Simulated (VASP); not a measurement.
# Hf in VASP: single point with PBEsol

Aim: the single point of Hf with PBEsol.

Everything below comes from runs of VASP 6.6.1. Logs are shortened: lines on timing, memory, paths and dates and some standing lists are left out, and cuts for length are marked.

## (1) The cell of the first run

The cell holds a slab with vacuum, 6 atoms: a = 3.158 Å, b = 3.158 Å, c = 28.505 Å, α = 90.00°, β = 90.00°, γ = 120.00°.

## (2) Single point, PBEsol

INCAR reads:

```
PREC = Accurate ; ENCUT = 450
EDIFF = 1E-6 ; ISMEAR = -1
SIGMA = 0.08 ; LREAL = False
LASPH = True ; NELM = 300
ALGO = Normal ; ISIF = 2
LWAVE = False ; LCHARG = False
LDIPOL = True ; IDIPOL = 3
DIPOL = 0.5 0.5 0.500 ; GGA = PS
NBANDS = 39 ; EFIELD = -0.1
GGA_COMPAT = False ; NELMDL = -8
AMIX = 0.1 ; BMIX = 1E-4
AMIX_MAG = 0.4 ; BMIX_MAG = 1E-4
KPAR = 4
```

KPOINTS reads:

```
Automatic mesh
0
Gamma
  12 12 1
```

POSCAR reads:

```
Hf
1.0
    3.1584504466      0.0000000000      0.0000000000
   -1.5792252233      2.7352983234      0.0000000000
    0.0000000000      0.0000000000     28.5045000000
Hf
6
Direct
    0.8333333333      0.1666666667      0.2841507141
    0.1666666667      0.8333333333      0.3665133320
    0.8333333333      0.1666666667      0.4567555169
    0.1666666667      0.8333333333      0.5432444830
    0.8333333333      0.1666666667      0.6334866686
    0.1666666667      0.8333333333      0.7158492855
```

Potentials or basis: VASP PAW PBE potentials, release 64 (Hf_pv).

Command:

```sh
$ cat potpaw_PBE.64/Hf_pv/POTCAR > POTCAR
$ mpirun -np 4 vasp_std > vasp.out
```

OUTCAR:

```text
PREC = Accurate
   ENCUT = 450
   EDIFF = 1E-6
   ISMEAR = -1
   LREAL = False
   LASPH = True
   NELM = 300
   ISIF = 2
   GGA = PS
   NELMDL = -8
   AMIX = 0.1
   AMIX_MAG = 0.4

 ion  position               nearest neighbor table
   1  0.833  0.167  0.284-   2 2.97   2 2.97   2 2.97
   2  0.167  0.833  0.367-   1 2.97   1 2.97   1 2.97   3 3.15   3 3.15   3 3.15
   3  0.833  0.167  0.457-   4 3.07   4 3.07   4 3.07   2 3.15   2 3.15   2 3.15
   4  0.167  0.833  0.543-   3 3.07   3 3.07   3 3.07   5 3.15   5 3.15   5 3.15
   5  0.833  0.167  0.633-   6 2.97   6 2.97   6 2.97   4 3.15   4 3.15   4 3.15
   6  0.167  0.833  0.716-   5 2.97   5 2.97   5 2.97

  LATTYP: Found a hexagonal cell.
 ALAT       =     3.1584504466
 C/A-ratio  =     9.0248368565

  Lattice vectors:

 A1 = (   3.1584504466,   0.0000000000,   0.0000000000)
 A2 = (  -1.5792252233,   2.7352983234,   0.0000000000)
 A3 = (   0.0000000000,   0.0000000000,  28.5045000000)

Analysis of symmetry for initial positions (statically):
=====================================================================
 Subroutine PRICEL returns:
 Original cell was already a primitive cell.

 Routine SETGRP: Setting up the symmetry group for a
 hexagonal supercell.

 Subroutine GETGRP returns: Found 12 space group operations
 (whereof  4 operations were pure point group operations)
 out of a pool of 24 trial point group operations.

The static configuration has the point symmetry C_2h.
 The point group associated with its full space group is D_3d.

Analysis of symmetry for dynamics (positions and initial velocities):
=====================================================================
 An external electric field (EFIELD) may reduce the allowed symmetry operations
 Subroutine PRICEL returns:
 Original cell was already a primitive cell.

 Routine SETGRP: Setting up the symmetry group for a
 hexagonal supercell.

 Subroutine GETGRP returns: Found  6 space group operations
 (whereof  2 operations were pure point group operations)
 out of a pool of 24 trial point group operations.

The dynamic configuration has the point symmetry C_1h.
 The point group associated with its full space group is C_3v.

 Subroutine INISYM returns: Found  6 space group operations
 (whereof  2 operations are pure point group operations),
 and found     1 'primitive' translations

----------------------------------------------------------------------------------------

                                     Primitive cell

  volume of cell :     246.2590

  direct lattice vectors                    reciprocal lattice vectors
     3.158450447  0.000000000  0.000000000     0.316610951  0.182795418  0.000000000
    -1.579225223  2.735298323  0.000000000     0.000000000  0.365590836  0.000000000
     0.000000000  0.000000000 28.504500000     0.000000000  0.000000000  0.035082180

  length of vectors
     3.158450447  3.158450447 28.504500000     0.365590836  0.365590836  0.035082180

  position of ions in fractional coordinates (direct lattice)
     0.833333333  0.166666667  0.284150714
     0.166666667  0.833333333  0.366513332
     0.833333333  0.166666667  0.456755517
     0.166666667  0.833333333  0.543244483
     0.833333333  0.166666667  0.633486669
     0.166666667  0.833333333  0.715849285

  ion indices of the primitive-cell ions
   primitive index   ion index
                 1           1
                 2           2
                 3           3
                 4           4
                 5           5
                 6           6

----------------------------------------------------------------------------------------

 KPOINTS: Automatic mesh

Automatic generation of k-mesh.
 Grid dimensions read from file:
 generate k-points for:   12   12    1

 Generating k-lattice:

  Cartesian coordinates                     Fractional coordinates (reciprocal lattice)
     0.026384246  0.015232951  0.000000000     0.083333333  0.000000000  0.000000000
     0.000000000  0.030465903  0.000000000     0.000000000  0.083333333  0.000000000
     0.000000000  0.000000000  0.035082180     0.000000000  0.000000000  1.000000000

  Length of vectors
     0.030465903  0.030465903  0.035082180

  Shift w.r.t. Gamma in fractional coordinates (k-lattice)
     0.000000000  0.000000000  0.000000000

 Subroutine IBZKPT returns following result:
 ===========================================

 Found     19 irreducible k-points:

 Following reciprocal coordinates:
            Coordinates               Weight
  0.000000  0.000000  0.000000      1.000000
  0.083333 -0.000000  0.000000      6.000000
  0.166667 -0.000000  0.000000      6.000000
  0.250000 -0.000000  0.000000      6.000000
  0.333333 -0.000000  0.000000      6.000000
  0.416667 -0.000000  0.000000      6.000000
[... 11 lines left out ...]
  0.333333  0.250000  0.000000     12.000000
  0.333333  0.333333  0.000000      2.000000
   k-points           NKPTS =     19   k-points in BZ     NKDIM =     19   number of bands    NBANDS=     39
   number of dos      NEDOS =    301   number of ions     NIONS =      6
   total plane-waves  NPLWV = 115200
   dimension x,y,z NGX =    24 NGY =   24 NGZ =  200
   dimension x,y,z NGXF=    48 NGYF=   48 NGZF=  400
   ions per type =               6
   NGX,Y,Z   is equivalent  to a cutoff of  12.63, 12.63, 11.66 a.u.
   NGXF,Y,Z  is equivalent  to a cutoff of  25.26, 25.26, 23.33 a.u.
 SYSTEM =  unknown system
   PREC   = accura    normal or accurate (medium, high low for compatibility)
   ISTART =      0    job   : 0-new  1-cont  2-samecut
   ICHARG =      2    charge: 1-file 2-atom 10-const
   ISPIN  =      1    spin polarized calculation?
   LNONCOLLINEAR =      F non collinear calculations
   LSORBIT =      F    spin-orbit coupling
   LASPH  =      T    aspherical Exc in radial PAW
   ENCUT  =  450.0 eV  33.07 Ry    5.75 a.u.   5.46  5.46 49.30*2*pi/ulx,y,z
   NELM   =    300;   NELMIN=  2; NELMDL= -8     # of ELM steps
   EDIFF  = 0.1E-05   stopping-criterion for ELM
   LREAL  =      F    real-space projection
   EDIFFG = 0.1E-04   stopping-criterion for IOM
   NSW    =      0    number of steps for IOM
   IBRION =     -1    ionic relax: 0-MD 1-quasi-New 2-CG
   NFREE  =      0    steps in history (QN), initial steepest desc. (CG)
   ISIF   =      2    stress and relaxation
   ISYM   =      2    0-nonsym 1-usesym 2-fastsym
   POTIM  = 0.5000    time-step for ionic-motion
   TEBEG  =    0.0;   TEEND  =   0.0 temperature during run
   PSTRESS=    0.0 pullay stress
   NELECT =      60.0000    total number of electrons
   NUPDOWN=      -1.0000    fix difference up-down
   EMIN   =  10.00;   EMAX   =-10.00  energy-range for DOS
   EFERMI =   0.00;   METHOD = LEGACY
   ISMEAR =    -1;   SIGMA  =   0.08  broadening in eV -4-tet -1-fermi 0-gaus
   EFERMI_NEDOS =   21; number of points for ismear=-14 and -15
   IALGO  =     38    algorithm
   IMIX   =      4    mixing-type and parameters
     AMIX     =   0.10;   BMIX     =  0.00
     AMIX_MAG =   0.40;   BMIX_MAG =  0.00
  volume/ion in A,a.u.               =      41.04       276.97
  Fermi-wavevector in a.u.,A,eV,Ry     =   1.022495  1.932235 14.224836  1.045496
  Thomas-Fermi vector in A             =   2.156177
   LORBIT       =      0    0 simple, 1 ext, 2 COOP (PROOUT), +10 PAW based schemes
   GGA     = PS    functional components
   LHFCALC =     F    Hartree Fock is set to
   AEXX    =    0.0000 exact exchange contribution
   IVDW    =     0    specifies the selected vdW correction
   LEPSILON=     F    determine dielectric tensor
   LRPA    =     F    only Hartree local field effects (RPA)
 non-spin polarized calculation
  energy-cutoff  :      450.00
  volume of cell :      246.26
 maximum number of plane-waves:      5439
 NGX is ok and might be reduce to    24

 dipolmoment           0.000000      0.000000      0.041651 electrons x Angstroem

 number of electron      59.9999992 magnetization

 dipolmoment           0.000000      0.000000     -0.080694 electrons x Angstroem

 Free energy of the ion-electron system (eV)
  ---------------------------------------------------
  ext. energy  EPLUGINS =         0.00000000
  ---------------------------------------------------
  free energy    TOTEN  =       -61.03896762 eV

  energy without entropy =      -60.89786594  energy(sigma->0) =      -60.96841678

 E-fermi :   0.6201     XC(G=0):  -6.7614

 val. band max:        0.6095563163   @ k =   0.3333  -0.0000   0.0000
 cond. band min:       0.6273450503   @ k =   0.3333   0.0833   0.0000
 fundamental gap:      0.0177887340
 Fermi energy:         0.6201359413

 k-point     1 :       0.0000    0.0000    0.0000
  band No.  band energies     occupation
      1     -30.3901      2.00000
      2     -30.3568      2.00000
      3     -30.1660      2.00000
      4     -29.7832      2.00000
      5     -29.6985      2.00000
      6     -29.6985      2.00000
[... 31 lines left out ...]
     38       2.0289      0.00000
     39       2.1672      0.00000

 k-point     2 :       0.0833   -0.0000    0.0000
  band No.  band energies     occupation
      1     -30.3745      2.00000
      2     -30.3452      2.00000
      3     -30.1597      2.00000
      4     -29.8093      2.00000
      5     -29.7500      2.00000
      6     -29.7280      2.00000
[... 31 lines left out ...]
     38       2.0077      0.00000
     39       2.0915      0.00000

 k-point     3 :       0.1667   -0.0000    0.0000
  band No.  band energies     occupation
      1     -30.3329      2.00000
      2     -30.3149      2.00000
      3     -30.1445      2.00000
      4     -29.9103      2.00000
      5     -29.8799      2.00000
      6     -29.7962      2.00000
[... 622 lines left out ...]
 k-point    18 :       0.3333    0.2500    0.0000
  band No.  band energies     occupation
      1     -30.2733      2.00000
      2     -30.2697      2.00000
      3     -30.2077      2.00000
      4     -30.1986      2.00000
      5     -30.1105      2.00000
      6     -30.0879      2.00000
[... 31 lines left out ...]
     38       2.5684      0.00000
     39       2.7544      0.00000

 k-point    19 :       0.3333    0.3333    0.0000
  band No.  band energies     occupation
      1     -30.2167      2.00000
      2     -30.2141      2.00000
      3     -30.1917      2.00000
      4     -30.1882      2.00000
      5     -30.1686      2.00000
      6     -30.1655      2.00000
[... 31 lines left out ...]
     38       2.7469      0.00000
     39       2.8895      0.00000

------------------------ aborting loop because EDIFF is reached ----------------------------------------

 vacuum level on the upper side and lower side of the slab       (xc-potential included)         0.462        -0.584

  FORCE on cell =-STRESS in cart. coord.  units (eV):
  Direction    XX          YY          ZZ          XY          YZ          ZX
  --------------------------------------------------------------------------------------
  -------------------------------------------------------------------------------------
  Total       -1.6135088     -1.6135088     -0.4279077      0.0000000     -0.0000000     -0.0000000
  in kB      -10.4975932    -10.4975932     -2.7839952      0.0000000     -0.0000000     -0.0000000
  external PRESSURE =      -7.9263938 kB  Pullay stress =       0.0000000 kB

 VOLUME and BASIS-vectors are now :
 -----------------------------------------------------------------------------
  energy-cutoff  :      450.00
  volume of cell :      246.26
      direct lattice vectors                 reciprocal lattice vectors
     3.158450447  0.000000000  0.000000000     0.316610951  0.182795418  0.000000000
    -1.579225223  2.735298323  0.000000000     0.000000000  0.365590836  0.000000000
     0.000000000  0.000000000 28.504500000     0.000000000  0.000000000  0.035082180

 POSITION                                       TOTAL-FORCE (eV/Angst)
 -----------------------------------------------------------------------------------
      2.36884      0.45588      8.09957        -0.000000     -0.000000      0.039933
     -0.78961      2.27942     10.44728         0.000000      0.000000     -0.018708
      2.36884      0.45588     13.01959         0.000000     -0.000000      0.006610
     -0.78961      2.27942     15.48491        -0.000000      0.000000     -0.009148
      2.36884      0.45588     18.05722        -0.000000     -0.000000      0.026572
     -0.78961      2.27942     20.40493         0.000000     -0.000000     -0.045258
 -----------------------------------------------------------------------------------
    total drift:                               -0.000000      0.000000      0.002021

  FREE ENERGIE OF THE ION-ELECTRON SYSTEM (eV)
  ---------------------------------------------------
  free  energy   TOTEN  =       -61.0389676202 eV

  energy  without entropy=      -60.8978659364  energy(sigma->0) =      -60.96841678

 vacuum level on the upper side and lower side of the slab         5.497         4.478
```

Wall time 10 min (4 MPI ranks of Intel Xeon Platinum 8488C (Sapphire Rapids), shared host); peak memory 0.38 GiB.

What came out:

| Quantity | Value |
| --- | --- |
| Free energy | -61.0390 eV |
| Largest force | 0.045 eV/Å |
| Band gap on the k mesh | zero (bands 30 and 31 overlap by 1.52 eV) |

Forces on the atoms (eV/Å):
```
Hf   0.000  0.000  0.040
Hf   0.000  0.000 -0.019
Hf   0.000  0.000  0.007
Hf   0.000  0.000 -0.009
Hf   0.000  0.000  0.027
Hf   0.000  0.000 -0.045
```

Levels at points of the mesh, in eV from the Fermi level:
```tsv
k point	band 28	band 29	band 30	band 31	band 32	band 33	band 34	band 35
(0.00, 0.00, 0.00)	0.53	0.82	1.02	1.02	1.02	1.02	1.14	1.14
(0.50, 0.00, 0.00)	-0.98	-0.96	0.30	0.49	0.96	1.29	1.37	1.37
```

Caveat: the PAW data sets were made with another functional, which shifts forces and pressure a little; spin-orbit coupling is left out, which moves the levels of the heavy elements.
